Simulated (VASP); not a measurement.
# Rb (Pm-3m) in VASP: single point with PBEsol

Aim: the single point of Rb with PBEsol.

Program: VASP 6.6.1. These are calculated values, not measurements. Logs are shortened: lines on timing, memory, paths and dates and some standing lists are left out, and cuts for length are marked.

### 1 The cell of the first run

It takes space group Pm-3m (No. 221, cubic). Conventional cell: a = 4.555 Å, b = 4.555 Å, c = 4.555 Å, α = 90.00°, β = 90.00°, γ = 90.00°.

This isn't the form of Rb at room conditions, which is bcc.

### 2 Single point, PBEsol

The input, INCAR:

```
PREC = Accurate
ENCUT = 500
EDIFF = 1E-6
ISMEAR = 0
SIGMA = 0.1
LREAL = F
LASPH = T
NELM = 120
ALGO = Normal
ISIF = 2
LWAVE = F
LCHARG = F
GGA = PS
NBANDS = 10
GGA_COMPAT = F
```

The input, KPOINTS:

```
Automatic mesh
0
Gamma
  12 12 12
```

The input, POSCAR:

```
Rb
1.0
    4.5550698096      0.0000000000      0.0000000000
    0.0000000000      4.5550698096      0.0000000000
    0.0000000000      0.0000000000      4.5550698096
Rb
1
Direct
    0.0000000000      0.0000000000      0.0000000000
```

Potentials or basis: VASP PAW PBE potentials, release 64 (Rb_sv).

Command:

```bash
$ cat potpaw_PBE.64/Rb_sv/POTCAR > POTCAR
$ mpirun -np 1 vasp_std > vasp.out
```

OUTCAR:

```text
PREC = Accurate
   ENCUT = 500
   EDIFF = 1E-6
   ISMEAR = 0
   LREAL = F
   LASPH = T
   NELM = 120
   ISIF = 2
   GGA = PS

 ion  position               nearest neighbor table
   1  0.000  0.000  0.000-

  LATTYP: Found a simple cubic cell.
 ALAT       =     4.5550698096

  Lattice vectors:

 A1 = (   4.5550698096,   0.0000000000,   0.0000000000)
 A2 = (   0.0000000000,   4.5550698096,   0.0000000000)
 A3 = (   0.0000000000,   0.0000000000,   4.5550698096)

Analysis of symmetry for initial positions (statically):
=====================================================================
 Subroutine PRICEL returns:
 Original cell was already a primitive cell.

 Routine SETGRP: Setting up the symmetry group for a
 simple cubic supercell.

 Subroutine GETGRP returns: Found 48 space group operations
 (whereof 48 operations were pure point group operations)
 out of a pool of 48 trial point group operations.

The static configuration has the point symmetry O_h .

Analysis of symmetry for dynamics (positions and initial velocities):
=====================================================================
 Subroutine PRICEL returns:
 Original cell was already a primitive cell.

 Routine SETGRP: Setting up the symmetry group for a
 simple cubic supercell.

 Subroutine GETGRP returns: Found 48 space group operations
 (whereof 48 operations were pure point group operations)
 out of a pool of 48 trial point group operations.

The dynamic configuration has the point symmetry O_h .

 Subroutine INISYM returns: Found 48 space group operations
 (whereof 48 operations are pure point group operations),
 and found     1 'primitive' translations

----------------------------------------------------------------------------------------

                                     Primitive cell

  volume of cell :      94.5116

  direct lattice vectors                    reciprocal lattice vectors
     4.555069810  0.000000000  0.000000000     0.219535604  0.000000000  0.000000000
     0.000000000  4.555069810  0.000000000     0.000000000  0.219535604  0.000000000
     0.000000000  0.000000000  4.555069810     0.000000000  0.000000000  0.219535604

  length of vectors
     4.555069810  4.555069810  4.555069810     0.219535604  0.219535604  0.219535604

  position of ions in fractional coordinates (direct lattice)
     0.000000000  0.000000000  0.000000000

  ion indices of the primitive-cell ions
   primitive index   ion index
                 1           1

[... 76 lines left out ...]
   NFREE  =      0    steps in history (QN), initial steepest desc. (CG)
   ISIF   =      2    stress and relaxation
   ISYM   =      2    0-nonsym 1-usesym 2-fastsym
   POTIM  = 0.5000    time-step for ionic-motion
   TEBEG  =    0.0;   TEEND  =   0.0 temperature during run
   PSTRESS=    0.0 pullay stress
   NELECT =       9.0000    total number of electrons
   NUPDOWN=      -1.0000    fix difference up-down
   EMIN   =  10.00;   EMAX   =-10.00  energy-range for DOS
   EFERMI =   0.00;   METHOD = LEGACY
   ISMEAR =     0;   SIGMA  =   0.10  broadening in eV -4-tet -1-fermi 0-gaus
   EFERMI_NEDOS =   21; number of points for ismear=-14 and -15
   IALGO  =     38    algorithm
   IMIX   =      4    mixing-type and parameters
     AMIX     =   0.40;   BMIX     =  1.00
     AMIX_MAG =   1.60;   BMIX_MAG =  1.00
  volume/ion in A,a.u.               =      94.51       637.80
  Fermi-wavevector in a.u.,A,eV,Ry     =   0.747585  1.412731  7.604071  0.558883
  Thomas-Fermi vector in A             =   1.843674
   LORBIT       =      0    0 simple, 1 ext, 2 COOP (PROOUT), +10 PAW based schemes
   GGA     = PS    functional components
   LHFCALC =     F    Hartree Fock is set to
   AEXX    =    0.0000 exact exchange contribution
   IVDW    =     0    specifies the selected vdW correction
   LEPSILON=     F    determine dielectric tensor
   LRPA    =     F    only Hartree local field effects (RPA)
 non-spin polarized calculation
 Gauss-broadening in eV      SIGMA  =   0.10
  energy-cutoff  :      500.00
  volume of cell :       94.51
 maximum number of plane-waves:      2440
 NGX is ok and might be reduce to    36

 number of electron       9.0000000 magnetization

 Free energy of the ion-electron system (eV)
  ---------------------------------------------------
  ext. energy  EPLUGINS =         0.00000000
  ---------------------------------------------------
  free energy    TOTEN  =        -0.92786026 eV

  energy without entropy =       -0.92268456  energy(sigma->0) =       -0.92527241

 E-fermi :  -0.1157     XC(G=0):  -5.4194

 val. band max:       -0.1301061585   @ k =   0.3333   0.2500   0.2500
 cond. band min:      -0.0912990564   @ k =   0.4167   0.2500   0.0833
 fundamental gap:      0.0388071021
 Fermi energy:        -0.1156635317

 k-point     1 :       0.0000    0.0000    0.0000
  band No.  band energies     occupation
      1     -29.1358      2.00000
      2     -13.1666      2.00000
      3     -13.1666      2.00000
      4     -13.1666      2.00000
      5      -2.0426      2.00000
      6       2.2092      0.00000
      7       2.2092      0.00000
      8       5.7233      0.00000
      9       5.7233      0.00000
     10       5.7233      0.00000
[... 287 lines left out ...]
 k-point    24 :       0.4167    0.3333    0.0000
  band No.  band energies     occupation
      1     -29.1269      2.00000
      2     -13.2814      2.00000
      3     -13.2545      2.00000
      4     -13.1470      2.00000
      5       0.1686      0.00006
      6       1.1286      0.00000
      7       2.2366      0.00000
      8       2.9332      0.00000
      9       4.4093      0.00000
     10       4.7387      0.00000

 [... further k-points ...]

------------------------ aborting loop because EDIFF is reached ----------------------------------------

  FORCE on cell =-STRESS in cart. coord.  units (eV):
  Direction    XX          YY          ZZ          XY          YZ          ZX
  --------------------------------------------------------------------------------------
  -------------------------------------------------------------------------------------
  Total       -0.0180497     -0.0180497     -0.0180497      0.0000000      0.0000000      0.0000000
  in kB       -0.3059822     -0.3059822     -0.3059822      0.0000000      0.0000000      0.0000000
  external PRESSURE =      -0.3059822 kB  Pullay stress =       0.0000000 kB

 VOLUME and BASIS-vectors are now :
 -----------------------------------------------------------------------------
  energy-cutoff  :      500.00
  volume of cell :       94.51
      direct lattice vectors                 reciprocal lattice vectors
     4.555069810  0.000000000  0.000000000     0.219535604  0.000000000  0.000000000
     0.000000000  4.555069810  0.000000000     0.000000000  0.219535604  0.000000000
     0.000000000  0.000000000  4.555069810     0.000000000  0.000000000  0.219535604

 POSITION                                       TOTAL-FORCE (eV/Angst)
 -----------------------------------------------------------------------------------
      0.00000      0.00000      0.00000         0.000000      0.000000      0.000000
 -----------------------------------------------------------------------------------
    total drift:                                0.000000      0.000000     -0.000000

  FREE ENERGIE OF THE ION-ELECTRON SYSTEM (eV)
  ---------------------------------------------------
  free  energy   TOTEN  =        -0.9278602554 eV

  energy  without entropy=       -0.9226845622  energy(sigma->0) =       -0.92527241
```

OSZICAR:

```text
N       E                     dE             d eps       ncg     rms          rms(c)
DAV:   1     0.433508603599E+02    0.43351E+02   -0.32217E+03  1680   0.637E+02
DAV:   2     0.208305538163E+01   -0.41268E+02   -0.40404E+02  1870   0.124E+02
DAV:   3    -0.802195258833E+00   -0.28853E+01   -0.28786E+01  2178   0.328E+01
DAV:   4    -0.927680390738E+00   -0.12549E+00   -0.12528E+00  2408   0.611E+00
DAV:   5    -0.930259552793E+00   -0.25792E-02   -0.25787E-02  2280   0.750E-01    0.993E-01
DAV:   6    -0.928610564784E+00    0.16490E-02   -0.26987E-03  2302   0.283E-01    0.609E-01
DAV:   7    -0.927825410666E+00    0.78515E-03   -0.46958E-03  2174   0.366E-01    0.602E-02
DAV:   8    -0.927853150707E+00   -0.27740E-04   -0.23632E-04  2294   0.111E-01    0.275E-02
DAV:   9    -0.927861055200E+00   -0.79045E-05   -0.13059E-05  2240   0.282E-02    0.747E-03
DAV:  10    -0.927860255361E+00    0.79984E-06   -0.70885E-06  2218   0.144E-02
   1 F= -.92786026E+00 E0= -.92527241E+00  d E =-.517569E-02
```

stdout:

```text
POSCAR found type information on POSCAR Rb
 POSCAR found :  1 types and       1 ions
 scaLAPACK will be used
 -----------------------------------------------------------------------------
|                                                                             |
|                                                                             |
|     You enforced a specific xc type in the INCAR file but a different       |
|     I HOPE YOU KNOW WHAT YOU ARE DOING!                                     |
|                                                                             |
 -----------------------------------------------------------------------------

 LDA part: xc-table for (Slater+PW92), standard interpolation
 POSCAR, INCAR and KPOINTS ok, starting setup
 FFT: planning ... GRIDC
 FFT: planning ... GRID_SOFT
 FFT: planning ... GRID
 WAVECAR not read
 entering main loop
```

Run time: 38 s. Hardware: 1 thread of Intel Xeon (Emerald Rapids), shared host; peak memory 0.23 GiB.

Results:

| Quantity | Value |
| --- | --- |
| Free energy | -0.9279 eV |
| Pressure | 0.0 GPa |
| Band gap on the k mesh | zero (an odd number of electrons rules out a gap without spin polarisation) |

Caveat: the PAW data sets were made with another functional, which shifts forces and pressure a little.

The gap in the log of VASP goes by the Fermi energy; the results here count the filled bands.